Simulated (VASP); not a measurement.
# YbB2 (P6/mmm) in VASP: notebook, part 2 of 2

VASP 6.6.1. The steps go on from the part before.

### Step 4. Relaxation of shape and atoms at fixed volume, PBE (10.53 Å³/atom)

This run uses another cell than the first one, of 10.53 Å³/atom.

INCAR reads:

```
SYSTEM = YbB2
PREC     = Accurate       ! precision mode
ENCUT    = 600            ! plane-wave cutoff, eV
EDIFF    = 1E-7           ! SCF threshold, eV
ISMEAR   = 0              ! smearing method
SIGMA    = 0.1            ! smearing width, eV
LREAL    = .FALSE.        ! projectors in reciprocal space
LASPH    = .TRUE.         ! aspherical terms in the spheres
NELM     = 100            ! most SCF steps
ALGO     = Normal         ! electronic algorithm
ISIF     = 4              ! what is computed and relaxed
LWAVE    = .FALSE.        ! write WAVECAR
LCHARG   = .FALSE.        ! write CHGCAR
GGA      = PE             ! functional
IBRION   = 2              ! ionic algorithm
NSW      = 50             ! ionic steps
EDIFFG   = -0.01          ! ionic threshold
```

KPOINTS reads:

```
Automatic mesh
0
G
  21 21 16
  0 0 0
```

POSCAR reads:

```
YbB2
1.0
    3.1333408509      0.0000000000      0.0000000000
   -1.5666704254      2.7135527756      0.0000000000
    0.0000000000      0.0000000000      3.7169331185
Yb B
1 2
Direct
    0.0000000000      0.0000000000      0.0000000000
    0.3333333333      0.6666666667      0.5000000000
    0.6666666667      0.3333333333      0.5000000000
```

Potentials or basis: VASP PAW PBE potentials, release 64 (Yb, B).

Run with:

```bash
> cat potpaw_PBE.64/Yb/POTCAR potpaw_PBE.64/B/POTCAR > POTCAR
> mpirun -np 1 vasp_std > vasp.out
```

OUTCAR:

```text
SYSTEM = YbB2
   PREC = Accurate
   ENCUT = 600
   EDIFF = 1E-7
   ISMEAR = 0
   LREAL = .FALSE.
   LASPH = .TRUE.
   NELM = 100
   ISIF = 4
   GGA = PE
   IBRION = 2
   NSW = 50
   EDIFFG = -0.01

 ion  position               nearest neighbor table
   1  0.000  0.000  0.000-   2 2.59   3 2.59   2 2.59   3 2.59   2 2.59   2 2.59   3 2.59   3 2.59
                             3 2.59   3 2.59   2 2.59   2 2.59
   2  0.333  0.667  0.500-   3 1.81   3 1.81   3 1.81   1 2.59   1 2.59   1 2.59   1 2.59   1 2.59
                             1 2.59
   3  0.667  0.333  0.500-   2 1.81   2 1.81   2 1.81   1 2.59   1 2.59   1 2.59   1 2.59   1 2.59
                             1 2.59

  LATTYP: Found a hexagonal cell.
 ALAT       =     3.1333408509
 C/A-ratio  =     1.1862524045

  Lattice vectors:

 A1 = (   3.1333408509,   0.0000000000,   0.0000000000)
 A2 = (  -1.5666704254,   2.7135527756,   0.0000000000)
 A3 = (   0.0000000000,   0.0000000000,   3.7169331185)

Analysis of symmetry for initial positions (statically):
=====================================================================
 Subroutine PRICEL returns:
 Original cell was already a primitive cell.

 Routine SETGRP: Setting up the symmetry group for a
 hexagonal supercell.

 Subroutine GETGRP returns: Found 24 space group operations
 (whereof 24 operations were pure point group operations)
 out of a pool of 24 trial point group operations.

The static configuration has the point symmetry D_6h.

Analysis of symmetry for dynamics (positions and initial velocities):
=====================================================================
 Subroutine PRICEL returns:
 Original cell was already a primitive cell.

 Routine SETGRP: Setting up the symmetry group for a
 hexagonal supercell.

 Subroutine GETGRP returns: Found 24 space group operations
 (whereof 24 operations were pure point group operations)
 out of a pool of 24 trial point group operations.

[... 122 lines left out ...]
     AMIX_MAG =   1.60;   BMIX_MAG =  1.00
  volume/ion in A,a.u.               =      10.53        71.09
  Fermi-wavevector in a.u.,A,eV,Ry     =   1.608934  3.040445 35.220996  2.588670
  Thomas-Fermi vector in A             =   2.704725
   LORBIT       =      0    0 simple, 1 ext, 2 COOP (PROOUT), +10 PAW based schemes
   GGA     = PE    functional components
   LHFCALC =     F    Hartree Fock is set to
   AEXX    =    0.0000 exact exchange contribution
   IVDW    =     0    specifies the selected vdW correction
   LEPSILON=     F    determine dielectric tensor
   LRPA    =     F    only Hartree local field effects (RPA)
 conjugate gradient relaxation of ions
 non-spin polarized calculation
 Gauss-broadening in eV      SIGMA  =   0.10
  energy-cutoff  :      600.00
  volume of cell :       31.60
 maximum number of plane-waves:      1070
 NGX is ok and might be reduce to    28

 number of electron      30.0000001 magnetization

 Free energy of the ion-electron system (eV)
  ---------------------------------------------------
  ext. energy  EPLUGINS =         0.00000000
  ---------------------------------------------------
  free energy    TOTEN  =       -17.98751829 eV

  energy without entropy =      -17.97120518  energy(sigma->0) =      -17.97936174

 E-fermi :   4.5474     XC(G=0): -12.7115

 val. band max:        4.5449057592   @ k =   0.1429   0.0476   0.2500
 cond. band min:       4.5474644300   @ k =   0.0952   0.0952   0.3750
 fundamental gap:      0.0025586708
 Fermi energy:         4.5474450980

 k-point     1 :       0.0000    0.0000    0.0000
  band No.  band energies     occupation
      1     -46.2691      2.00000
      2     -18.5076      2.00000
      3     -17.9755      2.00000
      4     -17.9755      2.00000
      5      -6.9698      2.00000
      6       2.9050      2.00000
[... 505 lines left out ...]
      6       1.2888      2.00000
[... 11 lines left out ...]
     18       9.5454      0.00000
     19      11.4150      0.00000

 [... further k-points ...]

------------------------ aborting loop because EDIFF is reached ----------------------------------------

  FORCE on cell =-STRESS in cart. coord.  units (eV):
  Direction    XX          YY          ZZ          XY          YZ          ZX
  --------------------------------------------------------------------------------------
  -------------------------------------------------------------------------------------
  Total        4.2104954      4.2104954      4.2266969      0.0000000      0.0000000      0.0000000
  in kB      213.4583352    213.4583352    214.2797009      0.0000000      0.0000000      0.0000000
  external PRESSURE =     213.7321237 kB  Pullay stress =       0.0000000 kB

 VOLUME and BASIS-vectors are now :
 -----------------------------------------------------------------------------
  energy-cutoff  :      600.00
  volume of cell :       31.60
      direct lattice vectors                 reciprocal lattice vectors
     3.133340851  0.000000000  0.000000000     0.319148170  0.184260282  0.000000000
    -1.566670425  2.713552776  0.000000000     0.000000000  0.368520564  0.000000000
     0.000000000  0.000000000  3.716933119     0.000000000  0.000000000  0.269039008

 POSITION                                       TOTAL-FORCE (eV/Angst)
 -----------------------------------------------------------------------------------
      0.00000      0.00000      0.00000         0.000000      0.000000      0.000000
     -0.00000      1.80904      1.85847        -0.000000     -0.000000      0.000000
      1.56667      0.90452      1.85847         0.000000      0.000000      0.000000
 -----------------------------------------------------------------------------------
    total drift:                               -0.000000      0.000000      0.000000

  FREE ENERGIE OF THE ION-ELECTRON SYSTEM (eV)
  ---------------------------------------------------
  free  energy   TOTEN  =       -17.9875182907 eV

  energy  without entropy=      -17.9712051804  energy(sigma->0) =      -17.97936174

 reached required accuracy - stopping structural energy minimisation
```

OSZICAR:

```text
N       E                     dE             d eps       ncg     rms          rms(c)
DAV:   1     0.151829762941E+03    0.15183E+03   -0.12419E+04 20939   0.115E+04
DAV:   2     0.221079183657E+01   -0.14962E+03   -0.14275E+03 21017   0.675E+02
DAV:   3    -0.195828107592E+02   -0.21794E+02   -0.20787E+02 23854   0.175E+02
DAV:   4    -0.225566866516E+02   -0.29739E+01   -0.29155E+01 31941   0.486E+01
[... 26 lines left out ...]
DAV:  31    -0.179875216151E+02    0.10412E-05   -0.10099E-05 30800   0.533E-02    0.113E+00
DAV:  32    -0.179875205899E+02    0.10252E-05   -0.80831E-06 29879   0.965E-02    0.112E+00
DAV:  33    -0.179875190940E+02    0.14960E-05   -0.33572E-06 28288   0.269E-02    0.111E+00
DAV:  34    -0.179875183191E+02    0.77481E-06   -0.66310E-07 22292   0.152E-02    0.111E+00
DAV:  35    -0.179875182907E+02    0.28434E-07   -0.79653E-08 13370   0.322E-03
   1 F= -.17987518E+02 E0= -.17979362E+02  d E =-.179875E+02
```

Wall time 8.4 min (1 thread of Intel Xeon 6975P-C (Granite Rapids), shared host); peak memory 0.49 GiB.

Results:

```yaml
Free_energy: -17.9875 eV
Pressure_after_relaxing: 21.4 GPa
Band_gap_on_the_k_mesh: zero (bands 15 and 16 overlap by 1.43 eV)
```

Stress tensor (GPa, compression positive):
```
21.35  0.00  0.00
 0.00 21.35  0.00
 0.00  0.00 21.43
```

Final structure:
```cif
data_structure
_symmetry_space_group_name_H-M 'P 1'
_symmetry_Int_Tables_number 1
_cell_length_a 3.1333
_cell_length_b 3.1333
_cell_length_c 3.7169
_cell_angle_alpha 90.000
_cell_angle_beta 90.000
_cell_angle_gamma 120.000
_cell_volume 31.60
loop_
_atom_site_label
_atom_site_type_symbol
_atom_site_fract_x
_atom_site_fract_y
_atom_site_fract_z
_atom_site_occupancy
Yb1 Yb 0.00000 0.00000 0.00000 1
B1 B 0.33333 0.66667 0.50000 1
B2 B 0.66667 0.33333 0.50000 1
```

Caveat: spin-orbit coupling is left out, which moves the levels of the heavy elements. Spin polarisation is off, so any magnetic state and its effect on volume and gap are missing.

### Step 5. Overview

| task | cell | cutoff (eV) | gap on the mesh (eV) | pressure (GPa) |
| --- | --- | --- | --- | --- |
| single point | a = 3.287, b = 3.287, c = 3.935 Å, angles 90.0, 90.0, 120.0°, 3 atoms | 520 | none | -6.7 |
| single point | a = 3.315, b = 3.315, c = 3.979 Å, angles 90.0, 90.0, 120.0°, 3 atoms | 520 | none | -10.4 |
| relaxation of shape and atoms at fixed volume | relaxed from a = 3.133, b = 3.133, c = 3.717 Å, angles 90.0, 90.0, 120.0°, 3 atoms | 600 | none | 21.4 |

Alike in all rows: level PBE; potentials or basis VASP PAW PBE potentials, release 64 (Yb, B); no spin polarisation; k mesh 21 × 21 × 16; smearing gaussian 0.1 eV.

Caveats: spin-orbit coupling is left out, which moves the levels of the heavy elements; the cell stands under tension (at least some runs).

Absolute energies hang on the potentials; compare differences alone.
